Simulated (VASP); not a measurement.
# HfTe2 in VASP: further runs, part 2 of 2

VASP 6.6.1. Earlier steps stand in the parts before.

### 5 Single point, PBE+D3(BJ)

This run uses another cell than the first one.

File INCAR:

```
ALGO = Normal ; DIPOL = 0.5 0.5 0.500
EDIFF = 1E-6 ; ENCUT = 400
GGA = PE ; GGA_COMPAT = F
IDIPOL = 3 ; ISIF = 2
ISMEAR = 0 ; IVDW = 12
LASPH = T ; LCHARG = T
LDIPOL = T ; LELF = T
LREAL = F ; LVACPOTAV = T
LVHAR = T ; LWAVE = F
NBANDS = 18 ; NELM = 120
NELMDL = -8 ; PREC = Accurate
SIGMA = 0.1
```

File KPOINTS:

```
k-points
0
Gamma
  12 12 1
```

File POSCAR:

```
HfTe2
1.0
    3.9047441923      0.0000000000      0.0000000000
   -1.9523720961      3.3816076658      0.0000000000
    0.0000000000      0.0000000000     32.0000000000
Hf Te
1 2
Direct
    0.0000000000      0.0000000000      0.5000000000
    0.3333333333      0.6666666667      0.5560914823
    0.6666666667      0.3333333333      0.4439085177
```

Potentials or basis: VASP PAW PBE potentials, release 64 (Hf_pv, Te).

Launch:

```console
cat potpaw_PBE.64/Hf_pv/POTCAR potpaw_PBE.64/Te/POTCAR > POTCAR
mpirun -np 1 vasp_std > vasp.out
```

OUTCAR:

```text
EDIFF = 1E-6
   ENCUT = 400
   GGA = PE
   ISIF = 2
   ISMEAR = 0
   IVDW = 12
   LASPH = T
   LREAL = F
   NELM = 120
   NELMDL = -8
   PREC = Accurate
 IVDW          = 12

 ion  position               nearest neighbor table
   1  0.000  0.000  0.500-   2 2.88   3 2.88   2 2.88   3 2.88   3 2.88   2 2.88
   2  0.333  0.667  0.556-   1 2.88   1 2.88   1 2.88
   3  0.667  0.333  0.444-   1 2.88   1 2.88   1 2.88

  LATTYP: Found a hexagonal cell.
 ALAT       =     3.9047441923
 C/A-ratio  =     8.1951591254

  Lattice vectors:

 A1 = (   3.9047441923,   0.0000000000,   0.0000000000)
 A2 = (  -1.9523720961,   3.3816076658,   0.0000000000)
 A3 = (   0.0000000000,   0.0000000000,  32.0000000000)

Analysis of symmetry for initial positions (statically):
=====================================================================
 Subroutine PRICEL returns:
 Original cell was already a primitive cell.

 Routine SETGRP: Setting up the symmetry group for a
 hexagonal supercell.

 Subroutine GETGRP returns: Found 12 space group operations
 (whereof 12 operations were pure point group operations)
 out of a pool of 24 trial point group operations.

The static configuration has the point symmetry D_3d.

Analysis of symmetry for dynamics (positions and initial velocities):
=====================================================================
 Subroutine PRICEL returns:
 Original cell was already a primitive cell.

 Routine SETGRP: Setting up the symmetry group for a
 hexagonal supercell.

 Subroutine GETGRP returns: Found 12 space group operations
 (whereof 12 operations were pure point group operations)
 out of a pool of 24 trial point group operations.

The dynamic configuration has the point symmetry D_3d.

 Subroutine INISYM returns: Found 12 space group operations
 (whereof 12 operations are pure point group operations),
 and found     1 'primitive' translations

[... 114 lines left out ...]
   LORBIT       =      0    0 simple, 1 ext, 2 COOP (PROOUT), +10 PAW based schemes
   GGA     = PE    functional components
   LHFCALC =     F    Hartree Fock is set to
   AEXX    =    0.0000 exact exchange contribution
   IVDW    =    12    specifies the selected vdW correction
   LEPSILON=     F    determine dielectric tensor
   LRPA    =     F    only Hartree local field effects (RPA)
 non-spin polarized calculation
 Gauss-broadening in eV      SIGMA  =   0.10
  energy-cutoff  :      400.00
  volume of cell :      422.54
 maximum number of plane-waves:      7735
 NGX is ok and might be reduce to    28
   NGX = 13   NGY = 13   NGZ =105

 dipolmoment           0.000000      0.000000      0.000000 electrons x Angstroem

 number of electron      21.9999999 magnetization

 dipolmoment           0.000000      0.000000     -0.000000 electrons x Angstroem

 Free energy of the ion-electron system (eV)
  ---------------------------------------------------
  ext. energy  EPLUGINS =         0.00000000
  ---------------------------------------------------
  free energy    TOTEN  =       -18.65435372 eV

  energy without entropy =      -18.64915679  energy(sigma->0) =      -18.65175526

 E-fermi :  -2.5170     XC(G=0):  -2.3993

 val. band max:       -2.5471485694   @ k =   0.4167   0.0000   0.0000
 cond. band min:      -2.4504132709   @ k =   0.0833  -0.0000   0.0000
 fundamental gap:      0.0967352985
 Fermi energy:        -2.5169871029

 k-point     1 :       0.0000    0.0000    0.0000
  band No.  band energies     occupation
      1     -34.0254      2.00000
      2     -34.0254      2.00000
      3     -34.0168      2.00000
      4     -14.5665      2.00000
      5     -13.5842      2.00000
      6      -7.1217      2.00000
[... 376 lines left out ...]
      5     -12.9579      2.00000
      6      -6.7778      2.00000
[... 10 lines left out ...]
     17       2.1927      0.00000
     18       4.0848      0.00000

------------------------ aborting loop because EDIFF is reached ----------------------------------------

 Edisp (eV)   -0.91233

 E8    (eV) :    -0.4654

  FORCE on cell =-STRESS in cart. coord.  units (eV):
  Direction    XX          YY          ZZ          XY          YZ          ZX
  --------------------------------------------------------------------------------------
  -------------------------------------------------------------------------------------
  Total      -0.11108    -0.11108    -0.10432    -0.00000    -0.00000     0.00000
  in kB      -0.42118    -0.42118    -0.39556    -0.00000    -0.00000     0.00000
  external pressure =       -0.41 kB  Pullay stress =        0.00 kB

 VOLUME and BASIS-vectors are now :
 -----------------------------------------------------------------------------
  energy-cutoff  :      400.00
  volume of cell :      422.54
      direct lattice vectors                 reciprocal lattice vectors
     3.904744192  0.000000000  0.000000000     0.256098723  0.147858666  0.000000000
    -1.952372096  3.381607666  0.000000000     0.000000000  0.295717333  0.000000000
     0.000000000  0.000000000 32.000000000     0.000000000  0.000000000  0.031250000

 POSITION                                       TOTAL-FORCE (eV/Angst)
 -----------------------------------------------------------------------------------
      0.00000      0.00000     16.00000        -0.000000     -0.000000      0.000000
     -0.00000      2.25441     17.79493         0.000000     -0.000000     -0.023486
      1.95237      1.12720     14.20507        -0.000000      0.000000      0.023486
 -----------------------------------------------------------------------------------
    total drift:                               -0.000000      0.000000      0.000000

  FREE ENERGIE OF THE ION-ELECTRON SYSTEM (eV)
  ---------------------------------------------------
  free  energy   TOTEN  =       -19.5666833284 eV

  energy  without entropy=      -19.5614864008  energy(sigma->0) =      -19.56408486

 vacuum level on the upper side and lower side of the slab         2.173         2.173
```

OSZICAR:

```text
N       E                     dE             d eps       ncg     rms          rms(c)
DAV:   1     0.824480616680E+02    0.82448E+02   -0.78700E+03   876   0.686E+02
DAV:   2    -0.113280970525E+02   -0.93776E+02   -0.91401E+02   910   0.134E+02
DAV:   3    -0.193883374341E+02   -0.80602E+01   -0.80326E+01  1012   0.388E+01
DAV:   4    -0.195959457729E+02   -0.20761E+00   -0.20729E+00  1084   0.702E+00
[... 17 lines left out ...]
DAV:  22    -0.186543404309E+02   -0.59141E-05   -0.63209E-08   772   0.964E-04    0.235E-03
DAV:  23    -0.186543495997E+02   -0.91688E-05   -0.28553E-07   672   0.123E-03    0.504E-04
DAV:  24    -0.186543512836E+02   -0.16839E-05   -0.26415E-08   708   0.483E-04    0.922E-04
DAV:  25    -0.186543530901E+02   -0.18065E-05   -0.34189E-08   646   0.480E-04    0.484E-04
DAV:  26    -0.186543537189E+02   -0.62885E-06   -0.76106E-09   638   0.230E-04
   1 F= -.19566683E+02 E0= -.19564085E+02  d E =-.519693E-02
```

stdout:

```text
POSCAR found type information on POSCAR HfTe
 POSCAR found :  2 types and       3 ions
 scaLAPACK will be used
 LDA part: xc-table for (Slater+PW92), standard interpolation
 POSCAR, INCAR and KPOINTS ok, starting setup
 FFT: planning ... GRIDC
 FFT: planning ... GRID_SOFT
 FFT: planning ... GRID
 WAVECAR not read
 entering main loop
 -----------------------------------------------------------------------------
|                                                                             |
|           W    W    AA    RRRRR   N    N  II  N    N   GGGG   !!!           |
|           W    W   A  A   R    R  NN   N  II  NN   N  G    G  !!!           |
|           W    W  A    A  R    R  N N  N  II  N N  N  G       !!!           |
|           W WW W  AAAAAA  RRRRR   N  N N  II  N  N N  G  GGG   !            |
|           WW  WW  A    A  R   R   N   NN  II  N   NN  G    G                |
|           W    W  A    A  R    R  N    N  II  N    N   GGGG   !!!           |
|                                                                             |
|     Did not find any points to average over, which means that no vacuum     |
|     field-free region was found. Please increase the size of  your cell     |
|     in the dimension of the dipole correction to obtain accurate            |
|     workfunction values.                                                    |
|                                                                             |
 -----------------------------------------------------------------------------
```

Run time: 5 min. Hardware: 1 thread of Intel Xeon 8481C, shared host; peak memory 0.47 GiB.

Results:

```yaml
Free_energy: -19.5667 eV
Largest_force: 0.023 eV/Å
Band_gap_on_the_k_mesh: zero (bands 11 and 12 overlap by 0.54 eV)
Dispersion_energy_per_atom: -0.304 eV
```

Forces in eV/Å, atoms in the order of the input:
```
Hf   0.000  0.000  0.000
Te   0.000  0.000 -0.023
Te   0.000  0.000  0.023
```

Caveat: spin-orbit coupling is left out, which moves the levels of the heavy elements.

### 6 Summary

| cell | k mesh | gap on the mesh (eV) | largest force (eV/Å) |
| --- | --- | --- | --- |
| a = 3.916, b = 3.916, c = 32.000 Å, angles 90.0, 90.0, 120.0°, 3 atoms, atomic positions A | 12 × 12 × 1 | none | 0.01 |
| a = 3.905, b = 3.905, c = 24.680 Å, angles 90.0, 90.0, 120.0°, 3 atoms, atomic positions B | 9 × 9 × 1 | none | 0.05 |
| a = 3.905, b = 3.905, c = 19.090 Å, angles 90.0, 90.0, 120.0°, 3 atoms, atomic positions B | 9 × 9 × 1 | none | 0.05 |
| a = 3.905, b = 3.905, c = 32.000 Å, angles 90.0, 90.0, 120.0°, 3 atoms, atomic positions B | 12 × 12 × 1 | none | 0.02 |

Alike in all rows: task single point; level PBE+D3(BJ); potentials or basis VASP PAW PBE potentials, release 64 (Hf_pv, Te); no spin polarisation; cutoff (eV) 400; smearing gaussian 0.1 eV.

Caveats: spin-orbit coupling is left out, which moves the levels of the heavy elements.

Total energies depend on the potentials used, so only differences within one code and one set of settings carry meaning.

The gap in the log of VASP goes by the Fermi energy; the results here count the filled bands.